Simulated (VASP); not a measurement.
# CaH2O2 (P-3m1) in VASP: a series of runs

CaH2O2 is run at these levels: PBE+D3(BJ); tasks: single point, relaxation of cell and atoms.

All numbers are computed with VASP 6.6.1; they aren't measurements. Logs are shortened: lines on timing, memory, paths and dates and some standing lists are left out, and cuts for length are marked.

### 1 The cell of the first run

It takes space group P-3m1 (No. 164, trigonal). The conventional cell has a = 3.586 Å, b = 3.586 Å, c = 4.778 Å, α = 90.00°, β = 90.00°, γ = 120.00°. Within 3.1 Å of Ca (site symmetry -3m) lie 6 O at 2.37 Å and 6 H at 2.96 Å. Within 1.3 Å of H (site symmetry 3m) lie 1 O at 0.97 Å. Within 1.3 Å of O (site symmetry 3m) lie 1 H at 0.97 Å.

### 2 Single point, PBE+D3(BJ)

Input file INCAR:

```
ALGO = Normal
EDIFF = 1E-7
ENCUT = 520
GGA = PE
ISIF = 2
ISMEAR = 0
IVDW = 12
LASPH = T
LCHARG = F
LREAL = F
LWAVE = F
NBANDS = 20
NELM = 100
PREC = Accurate
SIGMA = 0.02
```

Input file KPOINTS:

```
k-points
0
Gamma
  9 9 6
```

Input file POSCAR:

```
CaH2O2
1.0
    3.5861405520      0.0000000000      0.0000000000
   -1.7930702760      3.1056888196      0.0000000000
    0.0000000000      0.0000000000      4.7782222287
Ca H O
1 2 2
Direct
    0.0000000000      0.0000000000      0.0000000000
    0.3333333333      0.6666666667      0.5572948015
    0.6666666667      0.3333333333      0.4427051985
    0.3333333333      0.6666666667      0.7604656085
    0.6666666667      0.3333333333      0.2395343915
```

Potentials or basis: VASP PAW PBE potentials, release 64 (Ca_sv, H, O).

Run with:

```console
$ cat potpaw_PBE.64/Ca_sv/POTCAR potpaw_PBE.64/H/POTCAR potpaw_PBE.64/O/POTCAR > POTCAR
$ mpirun -np 1 vasp_std > vasp.out
```

OUTCAR:

```text
EDIFF = 1E-7
   ENCUT = 520
   GGA = PE
   ISIF = 2
   ISMEAR = 0
   IVDW = 12
   LASPH = T
   LREAL = F
   NELM = 100
   PREC = Accurate
 IVDW          = 12

 ion  position               nearest neighbor table
   1  0.000  0.000  0.000-   4 2.37   5 2.37   5 2.37   4 2.37   5 2.37   4 2.37
   2  0.333  0.667  0.557-   4 0.97
   3  0.667  0.333  0.443-   5 0.97
   4  0.333  0.667  0.760-   2 0.97   1 2.37   1 2.37   1 2.37
   5  0.667  0.333  0.240-   3 0.97   1 2.37   1 2.37   1 2.37

  LATTYP: Found a hexagonal cell.
 ALAT       =     3.5861405520
 C/A-ratio  =     1.3324135402

  Lattice vectors:

 A1 = (   3.5861405520,   0.0000000000,   0.0000000000)
 A2 = (  -1.7930702760,   3.1056888196,   0.0000000000)
 A3 = (   0.0000000000,   0.0000000000,   4.7782222287)

Analysis of symmetry for initial positions (statically):
=====================================================================
 Subroutine PRICEL returns:
 Original cell was already a primitive cell.

 Routine SETGRP: Setting up the symmetry group for a
 hexagonal supercell.

 Subroutine GETGRP returns: Found 12 space group operations
 (whereof 12 operations were pure point group operations)
 out of a pool of 24 trial point group operations.

The static configuration has the point symmetry D_3d.

Analysis of symmetry for dynamics (positions and initial velocities):
=====================================================================
 Subroutine PRICEL returns:
 Original cell was already a primitive cell.

 Routine SETGRP: Setting up the symmetry group for a
 hexagonal supercell.

 Subroutine GETGRP returns: Found 12 space group operations
 (whereof 12 operations were pure point group operations)
 out of a pool of 24 trial point group operations.

The dynamic configuration has the point symmetry D_3d.

 Subroutine INISYM returns: Found 12 space group operations
 (whereof 12 operations are pure point group operations),
 and found     1 'primitive' translations

----------------------------------------------------------------------------------------

                                     Primitive cell

  volume of cell :      53.2171

  direct lattice vectors                    reciprocal lattice vectors
     3.586140552  0.000000000  0.000000000     0.278851313  0.160994880  0.000000000
    -1.793070276  3.105688820  0.000000000     0.000000000  0.321989761  0.000000000
     0.000000000  0.000000000  4.778222229     0.000000000  0.000000000  0.209282857

  length of vectors
     3.586140552  3.586140552  4.778222229     0.321989761  0.321989761  0.209282857

  position of ions in fractional coordinates (direct lattice)
     0.000000000  0.000000000  0.000000000
     0.333333333  0.666666667  0.557294801
     0.666666667  0.333333333  0.442705199
     0.333333333  0.666666667  0.760465608
     0.666666667  0.333333333  0.239534392

  ion indices of the primitive-cell ions
   primitive index   ion index
                 1           1
                 2           2
                 3           3
                 4           4
                 5           5

----------------------------------------------------------------------------------------

 KPOINTS: k-points

Automatic generation of k-mesh.
 Grid dimensions read from file:
 generate k-points for:    9    9    6

 Generating k-lattice:

  Cartesian coordinates                     Fractional coordinates (reciprocal lattice)
     0.030983479  0.017888320  0.000000000     0.111111111 -0.000000000  0.000000000
     0.000000000  0.035776640  0.000000000     0.000000000  0.111111111  0.000000000
     0.000000000  0.000000000  0.034880476     0.000000000  0.000000000  0.166666667

  Length of vectors
     0.035776640  0.035776640  0.034880476

  Shift w.r.t. Gamma in fractional coordinates (k-lattice)
     0.000000000  0.000000000  0.000000000

 Subroutine IBZKPT returns following result:
 ===========================================

 Found     62 irreducible k-points:

 Following reciprocal coordinates:
            Coordinates               Weight
  0.000000  0.000000  0.000000      1.000000
  0.111111  0.000000  0.000000      6.000000
  0.222222 -0.000000  0.000000      6.000000
  0.333333 -0.000000  0.000000      6.000000
  0.444444 -0.000000  0.000000      6.000000
  0.111111  0.111111  0.000000      6.000000
[... 16 lines left out ...]
  0.222222  0.111111  0.166667     12.000000
 -0.111111  0.333333  0.166667     12.000000
 [... further k-points ...]
   k-points           NKPTS =     62   k-points in BZ     NKDIM =     62   number of bands    NBANDS=     20
   number of dos      NEDOS =    301   number of ions     NIONS =      5
   total plane-waves  NPLWV =  28224
   dimension x,y,z NGX =    28 NGY =   28 NGZ =   36
   dimension x,y,z NGXF=    56 NGYF=   56 NGZF=   72
   ions per type =               1   2   2
   NGX,Y,Z   is equivalent  to a cutoff of  12.98, 12.98, 12.53 a.u.
   NGXF,Y,Z  is equivalent  to a cutoff of  25.96, 25.96, 25.05 a.u.
 SYSTEM =  unknown system
   PREC   = accura    normal or accurate (medium, high low for compatibility)
   ISTART =      0    job   : 0-new  1-cont  2-samecut
   ICHARG =      2    charge: 1-file 2-atom 10-const
   ISPIN  =      1    spin polarized calculation?
   LNONCOLLINEAR =      F non collinear calculations
   LSORBIT =      F    spin-orbit coupling
   LASPH  =      T    aspherical Exc in radial PAW
   ENCUT  =  520.0 eV  38.22 Ry    6.18 a.u.   6.67  6.67  8.88*2*pi/ulx,y,z
   NELM   =    100;   NELMIN=  2; NELMDL= -5     # of ELM steps
   EDIFF  = 0.1E-06   stopping-criterion for ELM
   LREAL  =      F    real-space projection
   EDIFFG = 0.1E-05   stopping-criterion for IOM
   NSW    =      0    number of steps for IOM
   IBRION =     -1    ionic relax: 0-MD 1-quasi-New 2-CG
   NFREE  =      0    steps in history (QN), initial steepest desc. (CG)
   ISIF   =      2    stress and relaxation
   ISYM   =      2    0-nonsym 1-usesym 2-fastsym
   POTIM  = 0.5000    time-step for ionic-motion
   TEBEG  =    0.0;   TEEND  =   0.0 temperature during run
   PSTRESS=    0.0 pullay stress
   NELECT =      24.0000    total number of electrons
   NUPDOWN=      -1.0000    fix difference up-down
   EMIN   =  10.00;   EMAX   =-10.00  energy-range for DOS
   EFERMI =   0.00;   METHOD = LEGACY
   ISMEAR =     0;   SIGMA  =   0.02  broadening in eV -4-tet -1-fermi 0-gaus
   EFERMI_NEDOS =   21; number of points for ismear=-14 and -15
   IALGO  =     38    algorithm
   IMIX   =      4    mixing-type and parameters
     AMIX     =   0.40;   BMIX     =  1.00
     AMIX_MAG =   1.60;   BMIX_MAG =  1.00
  volume/ion in A,a.u.               =      10.64        71.83
  Fermi-wavevector in a.u.,A,eV,Ry     =   1.255436  2.372431 21.444422  1.576121
  Thomas-Fermi vector in A             =   2.389193
   LORBIT       =      0    0 simple, 1 ext, 2 COOP (PROOUT), +10 PAW based schemes
   GGA     = PE    functional components
   LHFCALC =     F    Hartree Fock is set to
   AEXX    =    0.0000 exact exchange contribution
   IVDW    =    12    specifies the selected vdW correction
   LEPSILON=     F    determine dielectric tensor
   LRPA    =     F    only Hartree local field effects (RPA)
 non-spin polarized calculation
 Gauss-broadening in eV      SIGMA  =   0.02
  energy-cutoff  :      520.00
  volume of cell :       53.22
 maximum number of plane-waves:      1464
 NGX is ok and might be reduce to    28
   NGX = 13   NGY = 13   NGZ = 17

 number of electron      23.9999999 magnetization

 Free energy of the ion-electron system (eV)
  ---------------------------------------------------
  ext. energy  EPLUGINS =         0.00000000
  ---------------------------------------------------
  free energy    TOTEN  =       -28.04517577 eV

  energy without entropy =      -28.04517577  energy(sigma->0) =      -28.04517577

 E-fermi :   0.0365     XC(G=0):  -9.1361

 val. band max:       -0.1479094852   @ k =   0.0000   0.0000   0.0000
 cond. band min:       4.1546147089   @ k =   0.0000   0.0000   0.0000
 fundamental gap:      4.3025241941
 Fermi energy:         0.0364896221

 k-point     1 :       0.0000    0.0000    0.0000
  band No.  band energies     occupation
      1     -37.2623      2.00000
      2     -18.7964      2.00000
      3     -18.1663      2.00000
      4     -18.1663      2.00000
      5     -17.5756      2.00000
      6     -16.3209      2.00000
[... 12 lines left out ...]
     19       9.5417      0.00000
     20      13.1646      0.00000

 k-point     2 :       0.1111    0.0000    0.0000
  band No.  band energies     occupation
      1     -37.2577      2.00000
      2     -18.7594      2.00000
      3     -18.3688      2.00000
      4     -18.1759      2.00000
      5     -17.3681      2.00000
      6     -16.3803      2.00000
[... 12 lines left out ...]
     19       9.7560      0.00000
     20      13.1926      0.00000

 k-point     3 :       0.2222   -0.0000    0.0000
  band No.  band energies     occupation
      1     -37.2459      2.00000
      2     -18.7301      2.00000
      3     -18.6010      2.00000
      4     -18.2000      2.00000
      5     -17.0637      2.00000
      6     -16.5224      2.00000
[... 12 lines left out ...]
     19      10.4745      0.00000
     20      13.0665      0.00000

 k-point     4 :       0.3333   -0.0000    0.0000
  band No.  band energies     occupation
      1     -37.2326      2.00000
      2     -18.9515      2.00000
      3     -18.4787      2.00000
      4     -18.2273      2.00000
      5     -16.9496      2.00000
      6     -16.5785      2.00000
[... 429 lines left out ...]
 k-point    23 :       0.2222    0.1111    0.1667
  band No.  band energies     occupation
      1     -37.2369      2.00000
      2     -18.8047      2.00000
      3     -18.6025      2.00000
      4     -18.2421      2.00000
      5     -16.9652      2.00000
      6     -16.5457      2.00000
[... 12 lines left out ...]
     19      10.7620      0.00000
     20      12.3573      0.00000

 k-point    24 :      -0.1111    0.3333    0.1667
  band No.  band energies     occupation
      1     -37.2369      2.00000
      2     -18.8404      2.00000
      3     -18.5699      2.00000
      4     -18.2425      2.00000
      5     -16.8147      2.00000
      6     -16.6991      2.00000
[... 12 lines left out ...]
     19      10.5076      0.00000
     20      12.3874      0.00000

 [... further k-points ...]

------------------------ aborting loop because EDIFF is reached ----------------------------------------

 Edisp (eV)   -0.60502

 E8    (eV) :    -0.2253

  FORCE on cell =-STRESS in cart. coord.  units (eV):
  Direction    XX          YY          ZZ          XY          YZ          ZX
  --------------------------------------------------------------------------------------
  -------------------------------------------------------------------------------------
  Total       0.05930     0.05930     0.25257     0.00000     0.00000     0.00000
  in kB       1.78540     1.78540     7.60391     0.00000     0.00000     0.00000
  external pressure =        3.72 kB  Pullay stress =        0.00 kB

 VOLUME and BASIS-vectors are now :
 -----------------------------------------------------------------------------
  energy-cutoff  :      520.00
  volume of cell :       53.22
      direct lattice vectors                 reciprocal lattice vectors
     3.586140552  0.000000000  0.000000000     0.278851313  0.160994880  0.000000000
    -1.793070276  3.105688820  0.000000000     0.000000000  0.321989761  0.000000000
     0.000000000  0.000000000  4.778222229     0.000000000  0.000000000  0.209282857

 POSITION                                       TOTAL-FORCE (eV/Angst)
 -----------------------------------------------------------------------------------
      0.00000      0.00000      0.00000        -0.000000      0.000000      0.000000
     -0.00000      2.07046      2.66288        -0.000000      0.000000     -0.125075
      1.79307      1.03523      2.11534        -0.000000      0.000000      0.125075
     -0.00000      2.07046      3.63367         0.000000      0.000000      0.071358
      1.79307      1.03523      1.14455         0.000000     -0.000000     -0.071358
 -----------------------------------------------------------------------------------
    total drift:                                0.000000      0.000000      0.000000

  FREE ENERGIE OF THE ION-ELECTRON SYSTEM (eV)
  ---------------------------------------------------
  free  energy   TOTEN  =       -28.6501938247 eV

  energy  without entropy=      -28.6501938247  energy(sigma->0) =      -28.65019382
```

Run time: 32 s. Hardware: 1 thread of Intel Xeon 6975P-C (Granite Rapids), shared host; peak memory 0.22 GiB.

What came out:

* Free energy: -28.6502 eV
* Pressure: 0.4 GPa
* Largest force: 0.125 eV/Å
* Band gap on the k mesh: 4.30 eV
* Dispersion energy per atom: -0.121 eV

Forces on the atoms (eV/Å):
```
Ca   0.000  0.000  0.000
H    0.000  0.000 -0.125
H    0.000  0.000  0.125
O    0.000  0.000  0.071
O    0.000  0.000 -0.071
```

Levels at points of the mesh, in eV from the valence-band top:
```
           k point  band 10  band 11  band 12  band 13  band 14  band 15
(0.00, 0.00, 0.00)    -1.17     0.00     0.00     4.30     7.52     7.95
(0.00, 0.00, 0.50)    -0.98    -0.25    -0.25     5.95     7.18     7.76
```

Caveat: an odd mesh through Γ misses points on the zone boundary, where band edges can lie.

### 3 Relaxation of cell and atoms, PBE+D3(BJ)

This run uses another cell than the first one, of 10.68 Å³/atom.

Input file INCAR:

```
SYSTEM = CaH2O2
  PREC = Accurate
  ENCUT = 600
  EDIFF = 1E-7
  ISMEAR = 0
  SIGMA = 0.02
  LREAL = .False.
  LASPH = .True.
  NELM = 100
  ALGO = Normal
  ISIF = 3
  LWAVE = .False.
  LCHARG = .False.
  GGA = PE
  IVDW = 12
  IBRION = 2
  NSW = 100
  EDIFFG = -0.005
```

Input file KPOINTS:

```
regular mesh
0
Gamma
  9 9 6
  0 0 0
```

Input file POSCAR:

```
CaH2O2
1.0
    3.5846271127      0.0000000000      0.0000000000
   -1.7923135563      3.1043781427      0.0000000000
    0.0000000000      0.0000000000      4.7982485058
Ca H O
1 2 2
Direct
    0.0000000000      0.0000000000      0.0000000000
    0.3333333333      0.6666666667      0.5589044957
    0.6666666667      0.3333333333      0.4410955043
    0.3333333333      0.6666666667      0.7611718019
    0.6666666667      0.3333333333      0.2388281981
```

Potentials or basis: VASP PAW PBE potentials, release 64 (Ca_sv, H, O).

Run with:

```console
$ cat potpaw_PBE.64/Ca_sv/POTCAR potpaw_PBE.64/H/POTCAR potpaw_PBE.64/O/POTCAR > POTCAR
$ mpirun -np 1 vasp_std > vasp.out
```

Wall time 5.7 min (1 thread of Intel Xeon 6975P-C (Granite Rapids), shared host); peak memory 0.24 GiB.

Results (log left out):

| Item | Value |
| --- | --- |
| Free energy | -28.6608 eV |
| Relaxed volume | 10.59 Å³/atom |
| Relaxed cell | a = 3.589 Å, b = 3.589 Å, c = 4.747 Å, α = 90.00°, β = 90.00°, γ = 120.00° |
| Space group after relaxing (to 0.1 Å) | P-3m1 (No. 164) |
| Energy gained by relaxing | 0.3 meV/atom |
| Ionic steps | 12 |
| Pressure after relaxing | -0.1 GPa |
| Band gap on the k mesh | 4.32 eV |
| Dispersion energy per atom | -0.122 eV |

Forces in eV/Å, atoms in the order of the input:
```
Ca   0.000  0.000  0.000
H    0.000  0.000  0.003
H    0.000  0.000 -0.003
O    0.000  0.000 -0.001
O    0.000  0.000  0.001
```

The path:
```tsv
step	energy change (eV)	largest force (eV/Å)	pressure (GPa)	volume (Å³)
1	0.0000	0.1336	0.27	53.40
2	0.0039	0.4793	-0.83	53.53
3	-0.0003	0.0365	0.05	53.42
4	-0.0004	0.0253	-0.04	53.45
5	-0.0006	0.0162	-0.31	53.55
6	-0.0008	0.0174	-0.29	53.51
7	-0.0011	0.0211	-0.22	53.38
8	-0.0015	0.0297	-0.10	53.14
9	-0.0013	0.0604	0.18	52.64
10	-0.0016	0.0412	0.00	52.97
11	-0.0005	0.2382	-0.37	52.85
12	-0.0016	0.0025	-0.06	52.95
```

Final structure:
```xyz
5
Lattice="3.5889 0.0000 0.0000 -1.7944 3.1081 0.0000 0.0000 0.0000 4.7469" Properties=species:S:1:pos:R:3 pbc="T T T"
Ca    0.0000    0.0000    0.0000
H     0.0000    2.0720    2.6267
H     1.7944    1.0360    2.1202
O     0.0000    2.0720    3.6001
O     1.7944    1.0360    1.1469
```

Levels at points of the mesh, in eV from the valence-band top:
| k point | band 10 | band 11 | band 12 | band 13 | band 14 | band 15 |
| --- | --- | --- | --- | --- | --- | --- |
| (0.00, 0.00, 0.00) | -1.18 | 0.00 | 0.00 | 4.32 | 7.48 | 7.93 |
| (0.00, 0.00, 0.50) | -0.98 | -0.26 | -0.26 | 6.00 | 7.16 | 7.73 |

Caveat: an odd mesh through Γ misses points on the zone boundary, where band edges can lie.
